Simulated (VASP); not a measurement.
# Ta (Im-3m) in VASP: notebook

Aim: see how the results for Ta move with the level of theory and the settings. Levels: RPBE, r2SCAN+rVV10, PBE+D3(BJ). Tasks: relaxation of cell and atoms, single point.

All numbers are computed with VASP 6.6.1; they aren't measurements. Logs are shortened: lines on timing, memory, paths and dates and some standing lists are left out, and cuts for length are marked.

**1. The cell of the first run**

Symmetry: Im-3m, No. 229, cubic system. Conventional cell: a = 3.303 Å, b = 3.303 Å, c = 3.303 Å, α = 90.00°, β = 90.00°, γ = 90.00°. Ta (site symmetry m-3m) has 14 Ta at 2.86 to 3.30 Å within 3.8 Å.

**2. Relaxation of cell and atoms, RPBE**

INCAR reads:

```
SYSTEM = Ta
ALGO = Normal
EDIFF = 1E-7
EDIFFG = -0.01
ENCUT = 500
GGA = RP
GGA_COMPAT = .False.
IBRION = 2
ISIF = 3
ISMEAR = -1
LASPH = .True.
LCHARG = .False.
LREAL = .False.
LWAVE = .False.
NELM = 120
NELMIN = 4
NSW = 80
PREC = Accurate
SIGMA = 0.1
```

KPOINTS reads:

```
k-points
0
Gamma
  13 13 13
  0 0 0
```

POSCAR reads:

```
Ta
1.0
    2.8601010224     -0.0000000158     -0.0000000274
   -0.9533669925      2.6965291090     -0.0000000274
   -0.9533669925     -1.3482645149      2.3352627333
Ta
1
Direct
    0.0000000000      0.0000000000      0.0000000000
```

Potentials or basis: VASP PAW PBE potentials, release 64 (Ta_pv).

Launch:

```sh
$ cat potpaw_PBE.64/Ta_pv/POTCAR > POTCAR
$ mpirun -np 1 vasp_std > vasp.out
```

OUTCAR:

```text
SYSTEM = Ta
   EDIFF = 1E-7
   EDIFFG = -0.01
   ENCUT = 500
   GGA = RP
   IBRION = 2
   ISIF = 3
   ISMEAR = -1
   LASPH = .True.
   LREAL = .False.
   NELM = 120
   NELMIN = 4
   NSW = 80
   PREC = Accurate

 ion  position               nearest neighbor table
   1  0.000  0.000  0.000-

  LATTYP: Found a body centered cubic cell.
 ALAT       =     3.3025601903

  Lattice vectors:

 A1 = (   2.8601010224,  -0.0000000158,  -0.0000000274)
 A2 = (  -0.9533669925,   2.6965291090,  -0.0000000274)
 A3 = (  -0.9533669925,  -1.3482645149,   2.3352627333)

Analysis of symmetry for initial positions (statically):
=====================================================================
 Subroutine PRICEL returns:
 Original cell was already a primitive cell.

 Routine SETGRP: Setting up the symmetry group for a
 body centered cubic supercell.

 Subroutine GETGRP returns: Found 48 space group operations
 (whereof 48 operations were pure point group operations)
 out of a pool of 48 trial point group operations.

The static configuration has the point symmetry O_h .

Analysis of symmetry for dynamics (positions and initial velocities):
=====================================================================
 Subroutine PRICEL returns:
 Original cell was already a primitive cell.

 Routine SETGRP: Setting up the symmetry group for a
 body centered cubic supercell.

 Subroutine GETGRP returns: Found 48 space group operations
 (whereof 48 operations were pure point group operations)
 out of a pool of 48 trial point group operations.

The dynamic configuration has the point symmetry O_h .

 Subroutine INISYM returns: Found 48 space group operations
 (whereof 48 operations are pure point group operations),
 and found     1 'primitive' translations

----------------------------------------------------------------------------------------

                                     Primitive cell

  volume of cell :      18.0104

  direct lattice vectors                    reciprocal lattice vectors
     2.860101022 -0.000000016 -0.000000027     0.349638002  0.123615701  0.214108668
    -0.953366993  2.696529109 -0.000000027     0.000000004  0.370847104  0.214108668
[... 96 lines left out ...]
   EMIN   =  10.00;   EMAX   =-10.00  energy-range for DOS
   EFERMI =   0.00;   METHOD = LEGACY
   ISMEAR =    -1;   SIGMA  =   0.10  broadening in eV -4-tet -1-fermi 0-gaus
   EFERMI_NEDOS =   21; number of points for ismear=-14 and -15
   IALGO  =     38    algorithm
   IMIX   =      4    mixing-type and parameters
     AMIX     =   0.40;   BMIX     =  1.00
     AMIX_MAG =   1.60;   BMIX_MAG =  1.00
  volume/ion in A,a.u.               =      18.01       121.54
  Fermi-wavevector in a.u.,A,eV,Ry     =   1.388987  2.624806 26.249531  1.929286
  Thomas-Fermi vector in A             =   2.513061
   LORBIT       =      0    0 simple, 1 ext, 2 COOP (PROOUT), +10 PAW based schemes
   GGA     = RP    functional components
   LHFCALC =     F    Hartree Fock is set to
   AEXX    =    0.0000 exact exchange contribution
   IVDW    =     0    specifies the selected vdW correction
   LEPSILON=     F    determine dielectric tensor
   LRPA    =     F    only Hartree local field effects (RPA)
 conjugate gradient relaxation of ions
 non-spin polarized calculation
  energy-cutoff  :      500.00
  volume of cell :       18.01
 maximum number of plane-waves:       472
 NGX is ok and might be reduce to    24

--------------------------------------- Ionic step        1  -------------------------------------------

 number of electron      11.0000002 magnetization

 Free energy of the ion-electron system (eV)
  ---------------------------------------------------
  ext. energy  EPLUGINS =         0.00000000
  ---------------------------------------------------
  free energy    TOTEN  =       -11.32399323 eV

  energy without entropy =      -11.27983169  energy(sigma->0) =      -11.30191246

------------------------ aborting loop because EDIFF is reached ----------------------------------------

  FORCE on cell =-STRESS in cart. coord.  units (eV):
  Direction    XX          YY          ZZ          XY          YZ          ZX
  --------------------------------------------------------------------------------------
  -------------------------------------------------------------------------------------
  Total        0.7916861      0.7916861      0.7916861      0.0000000      0.0000000      0.0000000
  in kB       70.4273518     70.4273518     70.4273518      0.0000000      0.0000000      0.0000000
  external PRESSURE =      70.4273518 kB  Pullay stress =       0.0000000 kB
[... 92 lines left out ...]
--------------------------------------- Ionic step        4  -------------------------------------------

 number of electron      10.9999999 magnetization

 Free energy of the ion-electron system (eV)
  ---------------------------------------------------
  ext. energy  EPLUGINS =         0.00000000
  ---------------------------------------------------
  free energy    TOTEN  =       -11.33755853 eV

  energy without entropy =      -11.29315492  energy(sigma->0) =      -11.31535673

 E-fermi :   5.3068     XC(G=0): -12.3879

 val. band max:        5.2786680761   @ k =  -0.3846   0.4615   0.1538
 cond. band min:       5.3255941636   @ k =   0.2308  -0.0000   0.0000
 fundamental gap:      0.0469260875
 Fermi energy:         5.3067524091

 k-point     1 :       0.0000    0.0000    0.0000
  band No.  band energies     occupation
      1     -27.9445      2.00000
      2     -27.9445      2.00000
      3     -27.9445      2.00000
      4      -2.4821      2.00000
      5       6.0481      0.00121
      6       6.0481      0.00121
      7       6.0481      0.00121
      8       9.2048      0.00000
      9       9.2048      0.00000
[... 265 lines left out ...]
 k-point    24 :       0.2308    0.0769    0.0769
  band No.  band energies     occupation
      1     -28.6907      2.00000
      2     -28.1733      2.00000
      3     -28.0011      2.00000
      4       0.9077      2.00000
      5       4.2881      1.99992
      6       4.6556      1.99703
      7       9.0082      0.00000
      8       9.6042      0.00000
      9      10.6479      0.00000

 [... further k-points ...]

------------------------ aborting loop because EDIFF is reached ----------------------------------------

  FORCE on cell =-STRESS in cart. coord.  units (eV):
  Direction    XX          YY          ZZ          XY          YZ          ZX
  --------------------------------------------------------------------------------------
  -------------------------------------------------------------------------------------
  Total       -0.0007413     -0.0007413     -0.0007413     -0.0000000     -0.0000000     -0.0000000
  in kB       -0.0636963     -0.0636963     -0.0636963     -0.0000000     -0.0000000     -0.0000000
  external PRESSURE =      -0.0636963 kB  Pullay stress =       0.0000000 kB
[... 16 lines left out ...]
  FREE ENERGIE OF THE ION-ELECTRON SYSTEM (eV)
  ---------------------------------------------------
  free  energy   TOTEN  =       -11.3375585299 eV

  energy  without entropy=      -11.2931549204  energy(sigma->0) =      -11.31535673

 reached required accuracy - stopping structural energy minimisation
```

OSZICAR:

```text
N       E                     dE             d eps       ncg     rms          rms(c)
DAV:   1     0.448782517397E+02    0.44878E+02   -0.64556E+03  1512   0.112E+03
DAV:   2    -0.110817825999E+02   -0.55960E+02   -0.55226E+02  1856   0.238E+02
[... 30 lines left out ...]
   3 F= -.11337549E+02 E0= -.11315340E+02  d E =-.135558E-01
       N       E                     dE             d eps       ncg     rms          rms(c)
DAV:   1    -0.113376032519E+02   -0.54223E-04   -0.15070E-03  1535   0.563E-01    0.592E-02
DAV:   2    -0.113375654548E+02    0.37797E-04   -0.52530E-05  1541   0.905E-02    0.200E-02
DAV:   3    -0.113375577007E+02    0.77542E-05   -0.27521E-05  1575   0.627E-02    0.791E-03
DAV:   4    -0.113375585001E+02   -0.79940E-06   -0.34448E-07  1664   0.692E-03    0.834E-04
DAV:   5    -0.113375585299E+02   -0.29787E-07   -0.36140E-08   775   0.230E-03
   4 F= -.11337559E+02 E0= -.11315357E+02  d E =-.135653E-01
```

CONTCAR:

```text
Ta
   1.00000000000000
     2.8934141080788645   -0.0000000159831625   -0.0000000277180295
    -0.9644713542178116    2.7279369874412649   -0.0000000277186898
    -0.9644713542181312   -1.3639684536591117    2.3624627541753926
  Ta
     1
Direct
     0.0000000000000000    0.0000000000000000    0.0000000000000000

  0.00000000E+00  0.00000000E+00  0.00000000E+00
```

Run time: 28 s. Hardware: 1 thread of Intel Xeon 8481C, shared host; peak memory 0.16 GiB.

What came out:

| Property | Result |
| --- | --- |
| Free energy | -11.3376 eV |
| Relaxed volume | 18.65 Å³/atom |
| Relaxed cell | a = 2.893 Å, b = 2.893 Å, c = 2.893 Å, α = 109.47°, β = 109.47°, γ = 109.47° |
| Space group after relaxing (to 0.1 Å) | Im-3m (No. 229) |
| Energy gained by relaxing | 13.6 meV/atom |
| Ionic steps | 4 |
| Pressure after relaxing | 0.0 GPa |
| Band gap on the k mesh | zero (an odd number of electrons rules out a gap without spin polarisation) |

Step by step:
```csv
step,energy change (eV),largest force (eV/Å),pressure (GPa),volume (Å³)
1,0.0000,0.0000,7.04,18.01
2,0.0502,0.0000,-12.70,20.15
3,-0.0136,0.0000,-0.17,18.66
4,-0.0136,0.0000,-0.01,18.65
```

Final structure:
```xyz
1
Lattice="2.8934 0.0000 0.0000 -0.9645 2.7279 0.0000 -0.9645 -1.3640 2.3625" Properties=species:S:1:pos:R:3 pbc="T T T"
Ta    0.0000    0.0000    0.0000
```

Levels at points of the mesh, in eV from the Fermi level:
```
           k point  band 2  band 3  band 4  band 5  band 6  band 7  band 8  band 9
(0.00, 0.00, 0.00)  -33.25  -33.25   -7.79    0.74    0.74    0.74    3.90    3.90
```

Caveat: the PAW data sets were made with another functional, which shifts forces and pressure a little; spin-orbit coupling is left out, which moves the levels of the heavy elements. Zero-point motion and thermal expansion aren't in these numbers.

**3. Relaxation of cell and atoms, r2SCAN+rVV10**

POSCAR is that of step 2.

INCAR.step1 reads:

```
PREC     = Accurate       # precision mode
ENCUT    = 550            # plane-wave cutoff, eV
ISMEAR   = -1             # smearing method
SIGMA    = 0.1            # smearing width, eV
LREAL    = F              # projectors in reciprocal space
LASPH    = T              # aspherical terms in the spheres
NELM     = 120            # most SCF steps
GGA      = PE             # functional
ALGO     = Normal         # electronic algorithm
EDIFF    = 1E-5           # SCF threshold, eV
LWAVE    = T              # write WAVECAR
LCHARG   = F              # write CHGCAR
GGA_COMPAT= F            
IBRION   = 2              # ionic algorithm
ISIF     = 3              # what is computed and relaxed
EDIFFG   = -0.005         # ionic threshold
NELMIN   = 4            
NSW      = 100            # ionic steps
```

INCAR.step2 reads:

```
PREC     = Accurate       # precision mode
ENCUT    = 550            # plane-wave cutoff, eV
EDIFF    = 1E-7           # SCF threshold, eV
ISMEAR   = -1             # smearing method
SIGMA    = 0.1            # smearing width, eV
LREAL    = F              # projectors in reciprocal space
LASPH    = T              # aspherical terms in the spheres
NELM     = 120            # most SCF steps
ALGO     = Normal         # electronic algorithm
ISIF     = 3              # what is computed and relaxed
LWAVE    = F              # write WAVECAR
LCHARG   = F              # write CHGCAR
METAGGA  = R2SCAN         # meta-GGA
LMIXTAU  = T            
LUSE_VDW = T            
IVDW_NL  = 2            
BPARAM   = 11.95        
CPARAM   = 0.0093       
IBRION   = 2              # ionic algorithm
NSW      = 80             # ionic steps
EDIFFG   = -0.01          # ionic threshold
ISTART   = 1            
GGA_COMPAT= F            
NELMIN   = 4
```

KPOINTS reads:

```
Automatic mesh
0
Gamma
  13 13 13
```

Potentials or basis: VASP PAW PBE potentials, release 64 (Ta_pv).

Launch:

```sh
$ cat potpaw_PBE.64/Ta_pv/POTCAR > POTCAR
$ cp INCAR.step1 INCAR
$ mpirun -np 1 vasp_std > vasp.out
$ cp INCAR.step2 INCAR
$ mpirun -np 1 vasp_std > vasp.out
```

Run time: 3.2 min. Hardware: 1 thread of Intel Xeon 8481C, shared host; peak memory 0.23 GiB.

It converged, with:

```
Free energy                           : -48.4300 eV
Relaxed volume                        : 18.03 Å³/atom
Relaxed cell                          : a = 2.861 Å, b = 2.861 Å, c = 2.861 Å, α = 109.47°, β = 109.47°, γ = 109.47°
Space group after relaxing (to 0.1 Å) : Im-3m (No. 229)
Energy gained by relaxing             : 0.0 meV/atom
Ionic steps                           : 3
Pressure after relaxing               : 0.0 GPa
Band gap on the k mesh                : zero (an odd number of electrons rules out a gap without spin polarisation)
```

Final structure:
```xyz
1
Lattice="2.8613 0.0000 0.0000 -0.9538 2.6976 0.0000 -0.9538 -1.3488 2.3362" Properties=species:S:1:pos:R:3 pbc="T T T"
Ta    0.0000    0.0000    0.0000
```

Levels at points of the mesh, in eV from the Fermi level:
```csv
k point,band 3,band 4,band 5,band 6,band 7,band 8
"(0.00, 0.00, 0.00)",-34.20,-8.34,0.85,0.85,0.85,4.33
```

Caveat: the PAW data sets were made with another functional, which shifts forces and pressure a little; spin-orbit coupling is left out, which moves the levels of the heavy elements.

**4. Single point, PBE+D3(BJ)**

This run uses another cell than the first one, of 17.77 Å³/atom.

INCAR reads:

```
SYSTEM = Ta
  ALGO = Normal
  EDIFF = 1E-6
  ENCUT = 500
  GGA = PE
  GGA_COMPAT = .FALSE.
  ISIF = 2
  ISMEAR = -1
  IVDW = 12
  LASPH = .TRUE.
  LCHARG = .FALSE.
  LREAL = .FALSE.
  LWAVE = .FALSE.
  NBANDS = 12
  NELM = 120
  PREC = Accurate
  SIGMA = 0.1
```

KPOINTS reads:

```
k-points
0
G
  13 13 13
  0 0 0
```

POSCAR reads:

```
Ta
1.0
    2.8475609427     -0.0000000158     -0.0000000273
   -0.9491869660      2.6847062085     -0.0000000273
   -0.9491869660     -1.3423530648      2.3250238010
Ta
1
Direct
    0.0000000000      0.0000000000      0.0000000000
```

Launch:

```sh
$ cat potpaw_PBE.64/Ta_pv/POTCAR > POTCAR
$ mpirun -np 1 vasp_std > vasp.out
```

It took 9.6 s on 1 thread of Intel Xeon 8481C, shared host; peak memory 0.16 GiB.

Results (log left out):

```
Free energy                : -12.4961 eV
Pressure                   : 0.1 GPa
Band gap on the k mesh     : zero (an odd number of electrons rules out a gap without spin polarisation)
Dispersion energy per atom : -0.672 eV
```

Levels at points of the mesh, in eV from the Fermi level:
| k point | band 1 | band 2 | band 3 | band 4 | band 5 | band 6 | band 7 | band 8 | band 9 | band 10 |
| --- | --- | --- | --- | --- | --- | --- | --- | --- | --- | --- |
| (0.00, 0.00, 0.00) | -33.01 | -33.01 | -33.01 | -7.96 | 0.74 | 0.74 | 0.74 | 4.06 | 4.06 | 14.75 |

Caveat: spin-orbit coupling is left out, which moves the levels of the heavy elements.

**5. Relaxation of cell and atoms, PBE+D3(BJ)**

INCAR reads:

```
PREC = Accurate
ENCUT = 500
EDIFF = 1E-7
ISMEAR = -1
SIGMA = 0.1
LREAL = F
LASPH = T
NELM = 120
ALGO = Normal
ISIF = 3
LWAVE = F
LCHARG = F
GGA = PE
IVDW = 12
IBRION = 2
NSW = 80
EDIFFG = -0.01
GGA_COMPAT = F
NELMIN = 4
```

KPOINTS reads:

```
regular mesh
0
Gamma
  13 13 13
```

POSCAR reads:

```
Ta
1.0
    2.8601010224     -0.0000000158     -0.0000000274
   -0.9533669925      2.6965291090     -0.0000000274
   -0.9533669925     -1.3482645149      2.3352627333
Ta
1
Direct
    0.0000000000      0.0000000000      0.0000000000
```

Launch:

```sh
$ cat potpaw_PBE.64/Ta_pv/POTCAR > POTCAR
$ mpirun -np 1 vasp_std > vasp.out
```

Run time: 17 s. Hardware: 1 thread of Intel Xeon 8481C, shared host; peak memory 0.16 GiB.

It converged, with:

```
Free energy                           : -12.4963 eV
Relaxed volume                        : 17.79 Å³/atom
Relaxed cell                          : a = 2.848 Å, b = 2.848 Å, c = 2.848 Å, α = 109.47°, β = 109.47°, γ = 109.47°
Space group after relaxing (to 0.1 Å) : Im-3m (No. 229)
Energy gained by relaxing             : 1.8 meV/atom
Ionic steps                           : 3
Pressure after relaxing               : 0.0 GPa
Band gap on the k mesh                : zero (an odd number of electrons rules out a gap without spin polarisation)
Dispersion energy per atom            : -0.671 eV
```

Step by step:
```tsv
step	energy change (eV)	largest force (eV/Å)	pressure (GPa)	volume (Å³)
1	0.0000	0.0000	-2.53	18.01
2	0.0080	0.0000	6.31	17.28
3	-0.0018	0.0000	-0.01	17.79
```

Final structure:
```xyz
1
Lattice="2.8483 0.0000 0.0000 -0.9494 2.6854 0.0000 -0.9494 -1.3427 2.3256" Properties=species:S:1:pos:R:3 pbc="T T T"
Ta    0.0000    0.0000    0.0000
```

Levels at points of the mesh, in eV from the Fermi level:
```csv
k point,band 3,band 4,band 5,band 6,band 7,band 8
"(0.00, 0.00, 0.00)",-33.02,-7.96,0.74,0.74,0.74,4.06
```

Caveat: spin-orbit coupling is left out, which moves the levels of the heavy elements.

**6. Overview**

```csv
task,level,cell,cutoff (eV),gap on the mesh (eV),pressure (GPa),relaxed volume (Å³/atom)
relaxation of cell and atoms,RPBE,"relaxed from a = 2.860 Å, angles 109.5°, 1 atom",500,none,0.0,18.65
relaxation of cell and atoms,r2SCAN+rVV10,"relaxed from a = 2.860 Å, angles 109.5°, 1 atom",550,none,0.0,18.03
single point,PBE+D3(BJ),"a = 2.848 Å, angles 109.5°, 1 atom",500,none,0.1,-
relaxation of cell and atoms,PBE+D3(BJ),"relaxed from a = 2.860 Å, angles 109.5°, 1 atom",500,none,0.0,17.79
```

Alike in all rows: potentials or basis VASP PAW PBE potentials, release 64 (Ta_pv); no spin polarisation; k mesh 13 × 13 × 13; smearing fermi-dirac 0.1 eV.

Caveats: spin-orbit coupling is left out, which moves the levels of the heavy elements; the PAW data sets were made with another functional, which shifts forces and pressure a little (at least some runs).

Absolute energies hang on the potentials; compare differences alone.

The gap in the log of VASP goes by the Fermi energy; the results here count the filled bands.